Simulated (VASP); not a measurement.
# K2AgMoF6 (Fm-3m) in VASP: single point with PBE

Aim: the single point of K2AgMoF6 with PBE.

Everything below comes from runs of VASP 6.6.1. Logs are shortened: lines on timing, memory, paths and dates and some standing lists are left out, and cuts for length are marked.

## Step 1: The cell of the first run

Symmetry: Fm-3m, No. 225, cubic system. Conventional cell: a = 8.956 Å, b = 8.956 Å, c = 8.956 Å, α = 90.00°, β = 90.00°, γ = 90.00°. Within 4.2 Å of K (site symmetry -43m) lie 12 F at 3.17 Å and 4 Ag at 3.88 Å and 4 Mo at 3.88 Å. Ag (site symmetry m-3m) has 6 F at 2.41 Å within 3.2 Å. Mo (site symmetry m-3m) has 6 F at 2.07 Å within 2.7 Å. F (site symmetry 4mm) has 1 Mo at 2.07 Å and 1 Ag at 2.41 Å within 2.7 Å.

## Step 2: Single point, PBE, collinear spin

The input, INCAR:

```
SYSTEM = K2AgMoF6
PREC     = Accurate       ! precision mode
ENCUT    = 520            ! plane-wave cutoff, eV
EDIFF    = 1E-6           ! SCF threshold, eV
ISMEAR   = 0              ! smearing method
SIGMA    = 0.1            ! smearing width, eV
LREAL    = .False.        ! projectors in reciprocal space
LASPH    = .True.         ! aspherical terms in the spheres
NELM     = 150            ! most SCF steps
ALGO     = Normal         ! electronic algorithm
ISIF     = 2              ! what is computed and relaxed
LWAVE    = .False.        ! write WAVECAR
LCHARG   = .False.        ! write CHGCAR
ISPIN    = 2              ! spin polarisation
MAGMOM   = 0 0 0 1 0 0 0 0 0 0 ! initial moments
LORBIT   = 11             ! projections on sites
LMAXMIX  = 4              ! l up to which the mixer works
GGA      = PE             ! functional
NBANDS   = 58             ! bands
```

The input, KPOINTS:

```
Automatic mesh
0
Gamma
  4 4 4
  0 0 0
```

The input, POSCAR:

```
K2AgMoF6
1.0
    0.0000000000      4.4781794107      4.4781794107
    4.4781794107      0.0000000000      4.4781794107
    4.4781794107      4.4781794107      0.0000000000
K Ag Mo F
2 1 1 6
Direct
    0.2500000000      0.2500000000      0.2500000000
    0.7500000000      0.7500000000      0.7500000000
    0.5000000000      0.5000000000      0.5000000000
    0.0000000000      0.0000000000      0.0000000000
    0.2313485000      0.2313485000      0.7686515000
    0.2313485000      0.7686515000      0.7686515000
    0.7686515000      0.7686515000      0.2313485000
    0.2313485000      0.7686515000      0.2313485000
    0.7686515000      0.2313485000      0.7686515000
    0.7686515000      0.2313485000      0.2313485000
```

Potentials or basis: VASP PAW PBE potentials, release 64 (K_sv, Ag, Mo_sv, F).

Run with:

```bash
cat potpaw_PBE.64/K_sv/POTCAR potpaw_PBE.64/Ag/POTCAR potpaw_PBE.64/Mo_sv/POTCAR potpaw_PBE.64/F/POTCAR > POTCAR
mpirun -np 1 vasp_std > vasp.out
```

OUTCAR:

```text
SYSTEM = K2AgMoF6
   PREC = Accurate
   ENCUT = 520
   EDIFF = 1E-6
   ISMEAR = 0
   LREAL = .False.
   LASPH = .True.
   NELM = 150
   ISIF = 2
   ISPIN = 2
   LORBIT = 11
   GGA = PE

 ion  position               nearest neighbor table
   1  0.250  0.250  0.250-
   2  0.750  0.750  0.750-
   3  0.500  0.500  0.500-   5 2.41   6 2.41   7 2.41   8 2.41   9 2.41  10 2.41
   4  0.000  0.000  0.000-   5 2.07   6 2.07   7 2.07   8 2.07   9 2.07  10 2.07
   5  0.231  0.231  0.769-   4 2.07   3 2.41
   6  0.231  0.769  0.769-   4 2.07   3 2.41
   7  0.769  0.769  0.231-   4 2.07   3 2.41
   8  0.231  0.769  0.231-   4 2.07   3 2.41
   9  0.769  0.231  0.769-   4 2.07   3 2.41
  10  0.769  0.231  0.231-   4 2.07   3 2.41

  LATTYP: Found a face centered cubic cell.
 ALAT       =     8.9563588214

  Lattice vectors:

 A1 = (   0.0000000000,   4.4781794107,   4.4781794107)
 A2 = (   4.4781794107,   0.0000000000,   4.4781794107)
 A3 = (   4.4781794107,   4.4781794107,   0.0000000000)

Analysis of symmetry for initial positions (statically):
=====================================================================
 Subroutine PRICEL returns:
 Original cell was already a primitive cell.

 Routine SETGRP: Setting up the symmetry group for a
 face centered cubic supercell.

 Subroutine GETGRP returns: Found 48 space group operations
 (whereof 48 operations were pure point group operations)
 out of a pool of 48 trial point group operations.

The static configuration has the point symmetry O_h .

Analysis of symmetry for dynamics (positions and initial velocities):
=====================================================================
 Subroutine PRICEL returns:
 Original cell was already a primitive cell.

 Routine SETGRP: Setting up the symmetry group for a
 face centered cubic supercell.

 Subroutine GETGRP returns: Found 48 space group operations
 (whereof 48 operations were pure point group operations)
 out of a pool of 48 trial point group operations.

The dynamic configuration has the point symmetry O_h .

Analysis of structural, dynamic, and magnetic symmetry:
=====================================================================
 Subroutine PRICEL returns:
 Original cell was already a primitive cell.

 Routine SETGRP: Setting up the symmetry group for a
 face centered cubic supercell.

[... 147 lines left out ...]
  free energy    TOTEN  =       -48.97677847 eV

  energy without entropy =      -48.97677847  energy(sigma->0) =      -48.97677847

 E-fermi :   2.7887     XC(G=0):  -8.7097

 val. band max:        2.3421077901   @ k =   0.5000   0.5000   0.0000
 cond. band min:       3.2407868464   @ k =   0.0000   0.0000   0.0000
 fundamental gap:      0.8986790563
 Fermi energy:         2.7887179575

 spin component 1

 k-point     1 :       0.0000    0.0000    0.0000
  band No.  band energies     occupation
      1     -59.7114      1.00000
      2     -33.9606      1.00000
      3     -33.9606      1.00000
      4     -33.9604      1.00000
      5     -28.4828      1.00000
      6     -28.4737      1.00000
[... 445 lines left out ...]
     53       8.5988      0.00000
     54       9.0966      0.00000
 Fermi energy:         2.7887179575

 spin component 2

 k-point     1 :       0.0000    0.0000    0.0000
  band No.  band energies     occupation
      1     -57.9754      1.00000
      2     -32.0760      1.00000
      3     -32.0760      1.00000
      4     -32.0760      1.00000
      5     -28.4825      1.00000
      6     -28.4734      1.00000
[... 445 lines left out ...]
     53       8.6759      0.00000
     54       9.2183      0.00000
 [bands above 54 left out]

------------------------ aborting loop because EDIFF is reached ----------------------------------------

  FORCE on cell =-STRESS in cart. coord.  units (eV):
  Direction    XX          YY          ZZ          XY          YZ          ZX
  --------------------------------------------------------------------------------------
  -------------------------------------------------------------------------------------
  Total       -0.6426497     -0.6426497     -0.6426497      0.0000000     -0.0000000      0.0000000
  in kB       -5.7325837     -5.7325837     -5.7325837      0.0000000     -0.0000000      0.0000000
  external PRESSURE =      -5.7325837 kB  Pullay stress =       0.0000000 kB

 VOLUME and BASIS-vectors are now :
 -----------------------------------------------------------------------------
  energy-cutoff  :      520.00
  volume of cell :      179.61
      direct lattice vectors                 reciprocal lattice vectors
     0.000000000  4.478179411  4.478179411    -0.111652516  0.111652516  0.111652516
     4.478179411  0.000000000  4.478179411     0.111652516 -0.111652516  0.111652516
     4.478179411  4.478179411  0.000000000     0.111652516  0.111652516 -0.111652516

 POSITION                                       TOTAL-FORCE (eV/Angst)
 -----------------------------------------------------------------------------------
      2.23909      2.23909      2.23909         0.000000      0.000000     -0.000000
      6.71727      6.71727      6.71727         0.000000      0.000000      0.000000
      4.47818      4.47818      4.47818         0.000000      0.000000     -0.000000
      0.00000      0.00000      0.00000         0.000000      0.000000     -0.000000
      4.47818      4.47818      2.07204         0.000000      0.000000     -0.099013
      6.88432      4.47818      4.47818         0.099013      0.000000     -0.000000
      4.47818      4.47818      6.88432         0.000000      0.000000      0.099013
      4.47818      2.07204      4.47818         0.000000     -0.099013     -0.000000
      4.47818      6.88432      4.47818         0.000000      0.099013     -0.000000
      2.07204      4.47818      4.47818        -0.099013      0.000000     -0.000000
 -----------------------------------------------------------------------------------
    total drift:                                0.000000      0.000000      0.000000

  FREE ENERGIE OF THE ION-ELECTRON SYSTEM (eV)
  ---------------------------------------------------
  free  energy   TOTEN  =       -48.9767784723 eV

  energy  without entropy=      -48.9767784723  energy(sigma->0) =      -48.97677847

 total charge

# of ion       s       p       d       tot
------------------------------------------
    1        1.949   5.574   0.010   7.533
    2        1.949   5.574   0.010   7.533
    3        0.127   0.112   9.446   9.684
    4        2.205   6.143   3.734  12.082
    5        1.734   4.341   0.000   6.075
    6        1.734   4.341   0.000   6.075
    7        1.734   4.341   0.000   6.075
    8        1.734   4.341   0.000   6.075
    9        1.734   4.341   0.000   6.075
   10        1.734   4.341   0.000   6.075
--------------------------------------------------
tot         16.632  43.448  13.200  73.280

 magnetization (x)

# of ion       s       p       d       tot
------------------------------------------
    1       -0.000   0.000   0.000   0.000
    2       -0.000   0.000   0.000   0.000
    3       -0.001  -0.000  -0.002  -0.004
    4        0.018   0.018   2.504   2.540
    5        0.000   0.035   0.000   0.036
    6        0.000   0.035   0.000   0.036
    7        0.000   0.035   0.000   0.036
    8        0.000   0.035   0.000   0.036
    9        0.000   0.035   0.000   0.036
   10        0.000   0.035   0.000   0.036
--------------------------------------------------
tot          0.018   0.231   2.502   2.751
```

OSZICAR:

```text
N       E                     dE             d eps       ncg     rms          rms(c)
DAV:   1     0.749075743346E+03    0.74908E+03   -0.45200E+04  1856   0.142E+03
DAV:   2     0.142009705978E+00   -0.74893E+03   -0.72595E+03  2114   0.401E+02
DAV:   3    -0.527810105649E+02   -0.52923E+02   -0.52246E+02  2548   0.104E+02
DAV:   4    -0.537691062780E+02   -0.98810E+00   -0.98455E+00  2576   0.132E+01
DAV:   5    -0.538111146970E+02   -0.42008E-01   -0.41999E-01  2608   0.194E+00    0.287E+01
DAV:   6    -0.494288786512E+02    0.43822E+01   -0.29162E+01  2002   0.245E+01    0.174E+01
DAV:   7    -0.490213801572E+02    0.40750E+00   -0.20481E+00  2110   0.767E+00    0.125E+01
DAV:   8    -0.489957753250E+02    0.25605E-01   -0.16805E-01  2310   0.200E+00    0.622E+00
DAV:   9    -0.489694276405E+02    0.26348E-01   -0.10901E-01  2256   0.168E+00    0.794E-01
DAV:  10    -0.489753841279E+02   -0.59565E-02   -0.27965E-02  2438   0.742E-01    0.341E-01
DAV:  11    -0.489763236962E+02   -0.93957E-03   -0.17384E-03  2290   0.213E-01    0.124E-01
DAV:  12    -0.489766702322E+02   -0.34654E-03   -0.33817E-04  2262   0.858E-02    0.692E-02
DAV:  13    -0.489767685969E+02   -0.98365E-04   -0.11426E-04  2350   0.535E-02    0.255E-02
DAV:  14    -0.489767776225E+02   -0.90256E-05   -0.18226E-05  2504   0.200E-02    0.105E-02
DAV:  15    -0.489767784723E+02   -0.84981E-06   -0.21456E-06  1910   0.690E-03
   1 F= -.48976778E+02 E0= -.48976778E+02  d E =-.160105E-10  mag=     3.0000
```

stdout:

```text
POSCAR found type information on POSCAR K AgMoF
 POSCAR found :  4 types and      10 ions
 scaLAPACK will be used
 LDA part: xc-table for (Slater+PW92), standard interpolation
 POSCAR, INCAR and KPOINTS ok, starting setup
 FFT: planning ... GRIDC
 FFT: planning ... GRID_SOFT
 FFT: planning ... GRID
 WAVECAR not read
 entering main loop
```

Run time: 4.9 min. Hardware: 1 thread of Intel Xeon Platinum 8259CL at 2.50GHz (Skylake/Cascade Lake), shared host; peak memory 0.48 GiB.

Results:

- Free energy: -48.9768 eV
- Pressure: -0.6 GPa
- Largest force: 0.099 eV/Å
- Band gap on the k mesh: 0.90 eV (least direct gap 0.94 eV)
- Net moment: 3.00 μB per cell
- Site moments: K +0.00; Ag -0.00; Mo +2.54; F +0.04 μB
- Valence electrons inside the program's atomic spheres: K 7.53; Ag 9.68; Mo 12.08; F 6.08

Forces in eV/Å, atoms in the order of the input:
```
K    0.000  0.000  0.000
K    0.000  0.000  0.000
Ag   0.000  0.000  0.000
Mo   0.000  0.000  0.000
F    0.000  0.000 -0.099
F    0.099  0.000  0.000
F    0.000  0.000  0.099
F    0.000 -0.099  0.000
F    0.000  0.099  0.000
F   -0.099  0.000  0.000
```

A k mesh can miss the band edges.
